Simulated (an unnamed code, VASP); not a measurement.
Al3GaN4 in VASP and in the unnamed code

File INCAR:

```
SYSTEM = Al3GaN4
PREC = Accurate
ENCUT = 520
EDIFF = 1E-6
ISMEAR = 0
SIGMA = 0.05
LREAL = Auto
LASPH = .TRUE.
NELM = 60
ALGO = Normal
ISIF = 2
LWAVE = .FALSE.
LCHARG = .FALSE.
GGA = PS
NBANDS = 56
```

Contents of KPOINTS:

```
regular mesh
0
G
  5 7 2
  0 0 0
```

The input POSCAR:

```
Al3GaN4
1.0
   -5.0434079721      0.0000000000     -0.0001149904
    0.0000000000     -3.1300738967      0.0000000000
   -1.0151541088      0.0000000000     10.8359608913
Al Ga N
6 2 8
Direct
    0.3580970017      0.5000000000      0.7083647831
    0.4580970017      0.5000000000      0.2083647831
    0.9906587368      0.5000000000      0.0421027963
    0.8906587368      0.5000000000      0.5421027963
    0.8408026709      1.0000000000      0.7905463175
    0.9408026709      1.0000000000      0.2905463175
    0.3090181965      1.0000000000      0.9578004507
    0.4090181965      1.0000000000      0.4578004507
    0.6972546002      1.0000000000      0.9578646251
    0.7972546002      1.0000000000      0.4578646251
    0.7358898897      0.5000000000      0.7082789324
    0.8358898897      0.5000000000      0.2082789324
    0.3659172851      0.5000000000      0.0447961772
    0.2659172851      0.5000000000      0.5447961772
    0.2192425193      1.0000000000      0.7878464176
    0.3192425193      1.0000000000      0.2878464176
```

Input for the unnamed code:

```yaml
crystal:
  lattice:
    - [-5.0434079721, 0.0, -0.0001149904]
    - [0.0, -3.1300738967, 0.0]
    - [-1.0151541088, 0.0, 10.8359608913]
  atoms:
    - { symbol: Al, position: [0.3580970017, 0.5, 0.7083647831] }
    - { symbol: Al, position: [0.4580970017, 0.5, 0.2083647831] }
    - { symbol: Al, position: [0.9906587368, 0.5, 0.0421027963] }
    - { symbol: Al, position: [0.8906587368, 0.5, 0.5421027963] }
    - { symbol: Al, position: [0.8408026709, 1.0, 0.7905463175] }
    - { symbol: Al, position: [0.9408026709, 1.0, 0.2905463175] }
    - { symbol: Ga, position: [0.3090181965, 1.0, 0.9578004507] }
    - { symbol: Ga, position: [0.4090181965, 1.0, 0.4578004507] }
    - { symbol: "N", position: [0.6972546002, 1.0, 0.9578646251] }
    - { symbol: "N", position: [0.7972546002, 1.0, 0.4578646251] }
    - { symbol: "N", position: [0.7358898897, 0.5, 0.7082789324] }
    - { symbol: "N", position: [0.8358898897, 0.5, 0.2082789324] }
    - { symbol: "N", position: [0.3659172851, 0.5, 0.0447961772] }
    - { symbol: "N", position: [0.2659172851, 0.5, 0.5447961772] }
    - { symbol: "N", position: [0.2192425193, 1.0, 0.7878464176] }
    - { symbol: "N", position: [0.3192425193, 1.0, 0.2878464176] }
basis:
  ecutwfc: 420
kpoints:
  mp_grid: { grid: [5, 7, 2] }
hamiltonian:
  xc: pbesol
scf:
  occupations: { method: gaussian, width: 0.05 }
output:
  forces: true
  stress: true
  eigenvalues: true
```

Alike in both runs: task single point; functional PBEsol; k mesh 5 × 7 × 2; occupations gaussian, width 0.05 eV; no spin polarisation.

|  | VASP | unnamed code |
| --- | --- | --- |
| version | VASP 6.6.1 | unnamed code |
| potentials or method | VASP PAW PBE potentials, release 64 (Al, Ga_d, N) | scalar-relativistic, plane waves, PAW |
| plane-wave cutoff (eV) | 520 | 420 |
| valence electrons in the cell | 84 | 84 |

|  | VASP | unnamed code | unnamed code less VASP |
| --- | --- | --- | --- |
| gap on the k mesh at the Fermi level (eV) | 0.16 | 0.15 | -0.005 |
| least direct gap on the mesh (eV) | 0.16 | 0.15 | -0.005 |
| pressure (GPa) | 3.6 | 3.6 | +0.06 |
| traceless stress, the component that is largest in VASP (GPa) | 7.85 | 7.82 | -0.032 |
| rms of the force components (eV/Å) | 1.512 | 1.510 | -0.0019 |

VASP's potentials were made for PBE, not for PBEsol. Atom by atom the forces differ by 0.007 eV/Å (rms over components). The functional is the same, so the differences come from potentials, cutoffs and numerics.

How long it took:

|  | VASP | unnamed code |
| --- | --- | --- |
| wall time | not given | 6.5 s |
| run on | 1 core | 2 threads |
| processor | AMD EPYC 7R43 (Zen 3) | Intel Xeon 6975P-C (Granite Rapids) |
| launch command | `mpirun -np 1 vasp_std > vasp.out` | `dft run input.yaml --threads 2 --pin off --max-ram 5120MiB --backend cpu --events-out ev --progress --plain --runs-dir out` |

Each run was timed once on a host shared with other jobs, which can slow it. A run may also have computed things that aren't shown. The unnamed code was a development build.
